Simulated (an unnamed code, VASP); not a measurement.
## RbPd in VASP and in the unnamed code

Contents of INCAR:

```
SYSTEM = RbPd
PREC = Accurate
ENCUT = 500
EDIFF = 1E-7
ISMEAR = 0
SIGMA = 0.1
LREAL = .False.
LASPH = .True.
NELM = 120
ALGO = Normal
ISIF = 3
LWAVE = .False.
LCHARG = .False.
GGA = PE
IBRION = 2
NSW = 90
EDIFFG = -0.04
GGA_COMPAT = .False.
NELMIN = 4
```

File KPOINTS:

```
regular mesh
0
Gamma
  4 4 4
  0 0 0
```

Contents of POSCAR:

```
RbPd
1.0
    4.9389979650      0.0000000000      0.0000000000
    0.0000000000      4.3184234887      0.0000000000
   -0.6295594266      0.0000000000      6.7525571045
Rb Pd
2 2
Direct
    0.0416814520      0.2500000000      0.7613222156
    0.9583185480      0.7500000000      0.2386777844
    0.4855723106      0.2500000000      0.4032143450
    0.5144276894      0.7500000000      0.5967856550
```

Input for the unnamed code:

```yaml
crystal:
  lattice:
    - [4.938997965, 0.0, 0.0]
    - [0.0, 4.3184234887, 0.0]
    - [-0.6295594266, 0.0, 6.7525571045]
  atoms:
    - { symbol: Rb, position: [0.041681452, 0.25, 0.7613222156] }
    - { symbol: Rb, position: [0.958318548, 0.75, 0.2386777844] }
    - { symbol: Pd, position: [0.4855723106, 0.25, 0.403214345] }
    - { symbol: Pd, position: [0.5144276894, 0.75, 0.596785655] }
basis:
  ecutwfc: 420
kpoints:
  mp_grid: { grid: [4, 4, 4] }
hamiltonian:
  xc: pbe
scf:
  occupations: { method: gaussian, width: 0.1 }
  lower_state_search: "off"
output:
  forces: true
  stress: true
  eigenvalues: true
relax:
  adjacent_minimum: "off"
  f_tol: 0.04
  max_steps: 70
  cell: { stress_tol: 0.4 }
```

Change from the starting cell: the structure that the rattled cell fell into.

Alike in both runs: task relaxation of cell and atoms; functional PBE; k mesh 4 × 4 × 4; occupations gaussian, width 0.1 eV; no spin polarisation.

|  | VASP | unnamed code |
| --- | --- | --- |
| version | VASP 6.6.1 | unnamed code |
| potentials or method | VASP PAW PBE potentials, release 64 (Rb_sv, Pd), cutoff 500 eV | scalar-relativistic, plane waves, PAW |
| valence electrons in the cell | 38 | 54 |

```tsv
	VASP	unnamed code	unnamed code less VASP
gap on the k mesh at the Fermi level, each at its own relaxed structure (eV)	none	none	-
relaxed volume (Å³/atom)	35.68	35.52	-0.161
relaxed cell length with the largest relative difference (Å)	5.264	5.189	-0.0748
```

A gap of «none» marks a metal or a gap that the smearing closes. VASP's potentials hold 38 valence electrons a cell and the unnamed code's 54, so a difference there can come from the potentials and not from the codes.

The k mesh is coarse, so the values compare programs but aren't converged.

Cost of the runs:

- unnamed code: 96 s of wall time on 1 thread of an Arm Neoverse V1, started by `dft run input.yaml --threads 1 --pin off --max-ram 2048MiB --backend cpu --events-out ev --progress --plain --runs-dir out`.

Each run was timed once on a host shared with other jobs, which can slow it. The unnamed code's time covers its whole relaxation, of 10 steps. The unnamed code was a development build.
